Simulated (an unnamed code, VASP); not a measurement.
**CsO: VASP beside the unnamed code**

INCAR

```
SYSTEM = CsO
PREC = Accurate
ENCUT = 520
EDIFF = 1E-6
ISMEAR = 0
SIGMA = 0.05
LREAL = .FALSE.
LASPH = .TRUE.
NELM = 100
ALGO = Normal
ISIF = 2
LWAVE = .FALSE.
LCHARG = .TRUE.
LELF = .TRUE.
LVHAR = .TRUE.
NBANDS = 23
```

The input KPOINTS:

```
regular mesh
0
G
  8 8 8
  0 0 0
```

The input POSCAR:

```
CsO
1.0
   -2.1610000000      3.2150000000      3.8524625000
    2.1610000000     -3.2150000000      3.8524625000
    2.1610000000      3.2150000000     -3.8524625000
Cs O
2 2
Direct
    0.2500000000      0.2500000000      0.0000000000
    0.7500000000      0.7500000000      0.0000000000
    0.6200000000      0.0000000000      0.6200000000
    0.3800000000      0.0000000000      0.3800000000
```

Input for the unnamed code:

```yaml
crystal:
  lattice:
    - [-2.161, 3.215, 3.8524625]
    - [2.161, -3.215, 3.8524625]
    - [2.161, 3.215, -3.8524625]
  atoms:
    - { symbol: Cs, position: [0.25, 0.25, 0.0] }
    - { symbol: Cs, position: [0.75, 0.75, 0.0] }
    - { symbol: O, position: [0.62, 0.0, 0.62] }
    - { symbol: O, position: [0.38, 0.0, 0.38] }
basis:
  ecutwfc: 420
kpoints:
  mp_grid: { grid: [8, 8, 8] }
hamiltonian:
  xc: lda
scf:
  occupations: { method: gaussian, width: 0.05 }
output:
  forces: true
  stress: true
  eigenvalues: true
```

Change from the starting cell: strain +0.000 along x and y, +0.025 along z, atoms carried along.

Alike in both runs: task single point; functional LDA; k mesh 8 × 8 × 8; occupations gaussian, width 0.05 eV; no spin polarisation.

|  | VASP | unnamed code |
| --- | --- | --- |
| version | VASP 6.6.1 | unnamed code |
| potentials or method | VASP PAW LDA potentials, release 64 (Cs_sv, O) | scalar-relativistic, plane waves, PAW |
| plane-wave cutoff (eV) | 520 | 420 |
| valence electrons in the cell | 30 | 30 |

```csv
,VASP,unnamed code,unnamed code less VASP
gap on the k mesh at the Fermi level (eV),1.53,1.53,+0.006
least direct gap on the mesh (eV),1.66,1.66,-0.004
pressure (GPa),-4.0,-4.3,-0.30
"traceless stress, the component that is largest in VASP (GPa)",1.10,1.20,+0.102
rms of the force components (eV/Å),0.462,0.544,+0.0819
```

LDA's correlation is that of Perdew and Zunger in VASP and of Perdew and Wang (1992) in the unnamed code. Atom by atom the forces differ by 0.082 eV/Å (rms over components).

Neither program's run includes spin-orbit coupling.

Cost of the runs:

|  | VASP | unnamed code |
| --- | --- | --- |
| wall time | not given | 11 s |
| run on | 1 core | 1 thread |
| processor | Intel Xeon Platinum 8488C (Sapphire Rapids) | Arm Neoverse V2 |
| launch command | `mpirun -np 1 vasp_std > vasp.out` | `dft run input.yaml --threads 1 --pin off --max-ram 2560MiB --backend cpu --events-out ev --progress --plain --runs-dir out` |

Each run was timed once on a shared host, so it is rough. A run may also have computed things that aren't shown. The unnamed code was a development build. These times show the scale of the cost.
